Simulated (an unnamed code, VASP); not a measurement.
One calculation of YH3O3, two programs

POSCAR

```
YH3O3
1.0
    6.3631176383      0.0000000000      0.0000000000
   -3.1815588192      5.5106215220      0.0000000000
    0.0000000000      0.0000000000      3.5526140000
Y H O
2 6 6
Direct
    0.3333333333      0.6666666667      0.2500000000
    0.6666666667      0.3333333333      0.7500000000
    0.8615549900      0.1401589900      0.2500000000
    0.7213960000      0.8615549900      0.7500000000
    0.2786040000      0.1384450100      0.2500000000
    0.1384450100      0.8598410100      0.7500000000
    0.1401589900      0.2786040000      0.7500000000
    0.8598410100      0.7213960000      0.2500000000
    0.6031529900      0.6886869900      0.7500000000
    0.6886869900      0.0855340000      0.2500000000
    0.3968470100      0.3113130100      0.2500000000
    0.3113130100      0.9144660000      0.7500000000
    0.0855340000      0.3968470100      0.7500000000
    0.9144660000      0.6031529900      0.2500000000
```

File INCAR.step1:

```
PREC = Accurate
ENCUT = 520
ISMEAR = -1
SIGMA = 0.02
LREAL = F
LASPH = T
NELM = 60
NBANDS = 45
GGA = PE
ALGO = Normal
EDIFF = 1E-4
LWAVE = T
LCHARG = F
```

The input INCAR.step2:

```
PREC = Accurate
ENCUT = 520
EDIFF = 1E-8
ISMEAR = -1
SIGMA = 0.02
LREAL = F
LASPH = T
NELM = 60
ALGO = Normal
ISIF = 2
LWAVE = F
LCHARG = F
METAGGA = R2SCAN
LMIXTAU = T
LEFG = T
NBANDS = 45
ISTART = 1
```

The input KPOINTS:

```
regular mesh
0
Gamma
  4 4 6
```

Input for the unnamed code:

```yaml
crystal:
  lattice:
    - [6.3631176383, 0.0, 0.0]
    - [-3.1815588192, 5.510621522, 0.0]
    - [0.0, 0.0, 3.552614]
  atoms:
    - { symbol: "Y", position: [0.3333333333, 0.6666666667, 0.25] }
    - { symbol: "Y", position: [0.6666666667, 0.3333333333, 0.75] }
    - { symbol: H, position: [0.86155499, 0.14015899, 0.25] }
    - { symbol: H, position: [0.721396, 0.86155499, 0.75] }
    - { symbol: H, position: [0.278604, 0.13844501, 0.25] }
    - { symbol: H, position: [0.13844501, 0.85984101, 0.75] }
    - { symbol: H, position: [0.14015899, 0.278604, 0.75] }
    - { symbol: H, position: [0.85984101, 0.721396, 0.25] }
    - { symbol: O, position: [0.60315299, 0.68868699, 0.75] }
    - { symbol: O, position: [0.68868699, 0.085534, 0.25] }
    - { symbol: O, position: [0.39684701, 0.31131301, 0.25] }
    - { symbol: O, position: [0.31131301, 0.914466, 0.75] }
    - { symbol: O, position: [0.085534, 0.39684701, 0.75] }
    - { symbol: O, position: [0.914466, 0.60315299, 0.25] }
kpoints:
  mp_grid: { grid: [4, 4, 6] }
scf:
  occupations: { method: fermi_dirac, width: 0.02 }
hamiltonian:
  xc: r2scan
  pseudopotentials: { kind: paw, frozen_core: stored }
output:
  forces: true
  stress: true
  populations: true
  efg: { quadrupole_moments_barn: { H: 0.00285783, O: -0.02558 } }
  write_density: true
  write_potential: true
  elf: true
  volumetric_format: npy
```

Alike in both runs: task electric field gradients; functional r2SCAN; k mesh 4 × 4 × 6; occupations fermi-dirac, width 0.02 eV; no spin polarisation.

|  | VASP | unnamed code |
| --- | --- | --- |
| version | VASP 6.6.1 | unnamed code |
| potentials or method | VASP PAW PBE potentials, release 64 (Y_sv, H, O) | plane-wave PAW, scalar-relativistic |
| plane-wave cutoff (eV) | 520 | 500 |
| valence electrons in the cell | 64 | 64 |

VASP gave:

* gap on the k mesh at the Fermi level (eV): 4.30
* pressure (GPa): -4.2
* traceless stress, the component that is largest in VASP (GPa): 0.81
* rms of the force components (eV/Å): 0.176
* size of Vzz on the site where it differs most (V/Å²): 126.2

Estimate the unnamed code's values.

gap on the k mesh at the Fermi level (eV): 4.36; pressure (GPa): -4.4; traceless stress, the component that is largest in VASP (GPa): 1.23; rms of the force components (eV/Å): 0.264; size of Vzz on the site where it differs most (V/Å²): 131.6.

VASP's potentials were made for PBE, not for r2SCAN. Atom by atom the forces differ by 0.088 eV/Å (rms over components). The functional is the same, so the differences come from potentials, cutoffs and numerics.

Run times:

|  | unnamed code | VASP |
| --- | --- | --- |
| wall time | 18 s | not given |
| run on | 1 thread | 1 core |
| processor | Intel Xeon Platinum 8259CL (Skylake/Cascade Lake) | Intel Xeon Platinum 8375C (Ice Lake) |
| launch command | `dft run input.yaml --threads 1 --pin off --max-ram 3072MiB --backend cpu --events-out ev --progress --plain --runs-dir out` | `mpirun -np 1 vasp_std > vasp.out` |

Each time is that of a single run on a shared host, so it is rough. A run may also have computed things that aren't shown. The unnamed code was a development build. These times show the scale of the cost.
